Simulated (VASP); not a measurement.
# CsBa (Pm-3m) in VASP: single point with PBE

Aim: the single point of CsBa with PBE.

Everything below comes from runs of VASP 6.6.1. Logs are shortened: lines on timing, memory, paths and dates and some standing lists are left out, and cuts for length are marked.

## (1) The cell of the first run

It takes space group Pm-3m (No. 221, cubic). The conventional cell has a = 6.154 Å, b = 6.154 Å, c = 6.154 Å, α = 90.00°, β = 90.00°, γ = 90.00°.

The cell was generated, and may not be a known phase.

## (2) Single point, PBE

File INCAR:

```
SYSTEM = CsBa
PREC = Accurate
ENCUT = 400
EDIFF = 1E-6
ISMEAR = -1
SIGMA = 0.0816
LREAL = .FALSE.
LASPH = .TRUE.
NELM = 120
ALGO = Normal
ISIF = 2
LWAVE = .FALSE.
LCHARG = .FALSE.
GGA = PE
NBANDS = 16
GGA_COMPAT = .FALSE.
```

File KPOINTS:

```
regular mesh
0
G
  4 4 4
  0 0 0
```

File POSCAR:

```
CsBa
1.0
    6.1543120881      0.0000000000      0.0000000000
    0.0000000000      6.1543120881      0.0000000000
    0.0000000000      0.0000000000      6.1543120881
Ba Cs
1 1
Direct
    0.0000000000      0.0000000000      0.0000000000
    0.5000000000      0.5000000000      0.5000000000
```

Potentials or basis: VASP PAW PBE potentials, release 64 (Ba_sv, Cs_sv).

Launch:

```console
$ cat potpaw_PBE.64/Ba_sv/POTCAR potpaw_PBE.64/Cs_sv/POTCAR > POTCAR
$ mpirun -np 1 vasp_std > vasp.out
```

OUTCAR:

```text
SYSTEM = CsBa
   PREC = Accurate
   ENCUT = 400
   EDIFF = 1E-6
   ISMEAR = -1
   LREAL = .FALSE.
   LASPH = .TRUE.
   NELM = 120
   ISIF = 2
   GGA = PE

 ion  position               nearest neighbor table
   1  0.000  0.000  0.000-
   2  0.500  0.500  0.500-

  LATTYP: Found a simple cubic cell.
 ALAT       =     6.1543120881

  Lattice vectors:

 A1 = (   6.1543120881,   0.0000000000,   0.0000000000)
 A2 = (   0.0000000000,   6.1543120881,   0.0000000000)
 A3 = (   0.0000000000,   0.0000000000,   6.1543120881)

Analysis of symmetry for initial positions (statically):
=====================================================================
 Subroutine PRICEL returns:
 Original cell was already a primitive cell.

 Routine SETGRP: Setting up the symmetry group for a
 simple cubic supercell.

 Subroutine GETGRP returns: Found 48 space group operations
 (whereof 48 operations were pure point group operations)
 out of a pool of 48 trial point group operations.

The static configuration has the point symmetry O_h .

Analysis of symmetry for dynamics (positions and initial velocities):
=====================================================================
 Subroutine PRICEL returns:
 Original cell was already a primitive cell.

 Routine SETGRP: Setting up the symmetry group for a
 simple cubic supercell.

 Subroutine GETGRP returns: Found 48 space group operations
 (whereof 48 operations were pure point group operations)
 out of a pool of 48 trial point group operations.

The dynamic configuration has the point symmetry O_h .

 Subroutine INISYM returns: Found 48 space group operations
 (whereof 48 operations are pure point group operations),
 and found     1 'primitive' translations

----------------------------------------------------------------------------------------

                                     Primitive cell

  volume of cell :     233.0980

  direct lattice vectors                    reciprocal lattice vectors
     6.154312088  0.000000000  0.000000000     0.162487697  0.000000000  0.000000000
     0.000000000  6.154312088  0.000000000     0.000000000  0.162487697  0.000000000
     0.000000000  0.000000000  6.154312088     0.000000000  0.000000000  0.162487697

  length of vectors
[... 62 lines left out ...]
   LNONCOLLINEAR =      F non collinear calculations
   LSORBIT =      F    spin-orbit coupling
   LASPH  =      T    aspherical Exc in radial PAW
   ENCUT  =  400.0 eV  29.40 Ry    5.42 a.u.  10.04 10.04 10.04*2*pi/ulx,y,z
   NELM   =    120;   NELMIN=  2; NELMDL= -5     # of ELM steps
   EDIFF  = 0.1E-05   stopping-criterion for ELM
   LREAL  =      F    real-space projection
   EDIFFG = 0.1E-04   stopping-criterion for IOM
   NSW    =      0    number of steps for IOM
   IBRION =     -1    ionic relax: 0-MD 1-quasi-New 2-CG
   NFREE  =      0    steps in history (QN), initial steepest desc. (CG)
   ISIF   =      2    stress and relaxation
   ISYM   =      2    0-nonsym 1-usesym 2-fastsym
   POTIM  = 0.5000    time-step for ionic-motion
   TEBEG  =    0.0;   TEEND  =   0.0 temperature during run
   PSTRESS=    0.0 pullay stress
   NELECT =      19.0000    total number of electrons
   NUPDOWN=      -1.0000    fix difference up-down
   EMIN   =  10.00;   EMAX   =-10.00  energy-range for DOS
   EFERMI =   0.00;   METHOD = LEGACY
   ISMEAR =    -1;   SIGMA  =   0.08  broadening in eV -4-tet -1-fermi 0-gaus
   EFERMI_NEDOS =   21; number of points for ismear=-14 and -15
   IALGO  =     38    algorithm
   IMIX   =      4    mixing-type and parameters
     AMIX     =   0.40;   BMIX     =  1.00
     AMIX_MAG =   1.60;   BMIX_MAG =  1.00
  volume/ion in A,a.u.               =     116.55       786.51
  Fermi-wavevector in a.u.,A,eV,Ry     =   0.709817  1.341360  6.855165  0.503840
  Thomas-Fermi vector in A             =   1.796500
   LORBIT       =      0    0 simple, 1 ext, 2 COOP (PROOUT), +10 PAW based schemes
   GGA     = PE    functional components
   LHFCALC =     F    Hartree Fock is set to
   AEXX    =    0.0000 exact exchange contribution
   IVDW    =     0    specifies the selected vdW correction
   LEPSILON=     F    determine dielectric tensor
   LRPA    =     F    only Hartree local field effects (RPA)
 non-spin polarized calculation
  energy-cutoff  :      400.00
  volume of cell :      233.10
 maximum number of plane-waves:      4260
   NGX = 21   NGY = 21   NGZ = 21

 number of electron      19.0000012 magnetization

 Free energy of the ion-electron system (eV)
  ---------------------------------------------------
  ext. energy  EPLUGINS =         0.00000000
  ---------------------------------------------------
  free energy    TOTEN  =        -2.14243414 eV

  energy without entropy =       -2.08014697  energy(sigma->0) =       -2.11129055

 E-fermi :   0.1549     XC(G=0):  -5.5498

 val. band max:       -0.0019601516   @ k =   0.5000   0.2500   0.2500
 cond. band min:       0.2228412252   @ k =   0.5000   0.5000   0.2500
 fundamental gap:      0.2248013768
 Fermi energy:         0.1548658308

 k-point     1 :       0.0000    0.0000    0.0000
  band No.  band energies     occupation
      1     -30.2191      2.00000
      2     -23.2297      2.00000
      3     -15.3026      2.00000
      4     -15.3026      2.00000
      5     -15.3026      2.00000
      6     -10.0298      2.00000
[... 167 lines left out ...]
      3     -15.3073      2.00000
      4     -15.3073      2.00000
      5     -15.3073      2.00000
      6     -10.0479      2.00000
[... 8 lines left out ...]
     15       1.2437      0.00000
     16       1.9488      0.00000

------------------------ aborting loop because EDIFF is reached ----------------------------------------

  FORCE on cell =-STRESS in cart. coord.  units (eV):
  Direction    XX          YY          ZZ          XY          YZ          ZX
  --------------------------------------------------------------------------------------
  -------------------------------------------------------------------------------------
  Total       -1.1454006     -1.1454006     -1.1454006      0.0000000      0.0000000      0.0000000
  in kB       -7.8728040     -7.8728040     -7.8728040      0.0000000      0.0000000      0.0000000
  external PRESSURE =      -7.8728040 kB  Pullay stress =       0.0000000 kB

 VOLUME and BASIS-vectors are now :
 -----------------------------------------------------------------------------
  energy-cutoff  :      400.00
  volume of cell :      233.10
      direct lattice vectors                 reciprocal lattice vectors
     6.154312088  0.000000000  0.000000000     0.162487697  0.000000000  0.000000000
     0.000000000  6.154312088  0.000000000     0.000000000  0.162487697  0.000000000
     0.000000000  0.000000000  6.154312088     0.000000000  0.000000000  0.162487697

 POSITION                                       TOTAL-FORCE (eV/Angst)
 -----------------------------------------------------------------------------------
      0.00000      0.00000      0.00000         0.000000      0.000000      0.000000
      3.07716      3.07716      3.07716         0.000000      0.000000      0.000000
 -----------------------------------------------------------------------------------
    total drift:                                0.000000      0.000000     -0.000000

  FREE ENERGIE OF THE ION-ELECTRON SYSTEM (eV)
  ---------------------------------------------------
  free  energy   TOTEN  =        -2.1424341377 eV

  energy  without entropy=       -2.0801469674  energy(sigma->0) =       -2.11129055
```

Run time: 29 s. Hardware: 1 thread of Intel Xeon 8259CL, shared host; peak memory 0.24 GiB.

Results:

```yaml
Free_energy: -2.1424 eV
Pressure: -0.8 GPa
Band_gap_on_the_k_mesh: zero (an odd number of electrons rules out a gap without spin polarisation)
```

Caveat: spin-orbit coupling is left out, which moves the levels of the heavy elements.

The gap in the log of VASP goes by the Fermi energy; the results here count the filled bands.